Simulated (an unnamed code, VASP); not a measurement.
**F: VASP beside the unnamed code**

```
CELL_PARAMETERS angstrom
3.31139 -1.83912 0.00000
3.31139 1.83912 0.00000
0.00000 0.00000 6.63225
ATOMIC_POSITIONS crystal
F 0.91197 0.08803 0.09374
F 0.58803 0.41197 0.59374
F 0.41197 0.58803 0.40626
F 0.08803 0.91197 0.90626
```

Alike in both runs: functional PBEsol; k mesh 8 × 8 × 4; no spin polarisation.

The unnamed code relaxed the structure, and its values are those at the end. VASP's run is a single point on that final structure, the one shown.

```csv
,VASP,unnamed code
version,VASP 6.6.1,unnamed code
potentials or method,"VASP PAW PBE potentials, release 64 (F)","scalar-relativistic, plane waves, PAW"
plane-wave cutoff (eV),520,420
occupations,"methfessel-paxton of order 1, width 0.02 eV","cold, width 0.025 eV"
valence electrons in the cell,28,28
```

The unnamed code gave:

- gap on the k mesh at the Fermi level (eV): 3.26
- pressure (GPa): 0.0
- rms of the force components (eV/Å): 0.000

Task: Estimate VASP's values.

Result: gap on the k mesh at the Fermi level (eV): 3.18; pressure (GPa): 0.3; rms of the force components (eV/Å): 0.249.

VASP's potentials were made for PBE, not for PBEsol.

Cost of the runs:

- unnamed code: 5.6 s of wall time on 4 threads of an Intel Xeon Platinum 8559C (Emerald Rapids), started by `dft run input.yaml --threads 4 --pin off --max-ram 9216MiB --backend cpu --events-out ev --progress --plain --runs-dir out`.

Each time is that of a single run on a shared host, so it is rough. The unnamed code's time covers its whole relaxation, of 8 steps. The unnamed code was a development build.
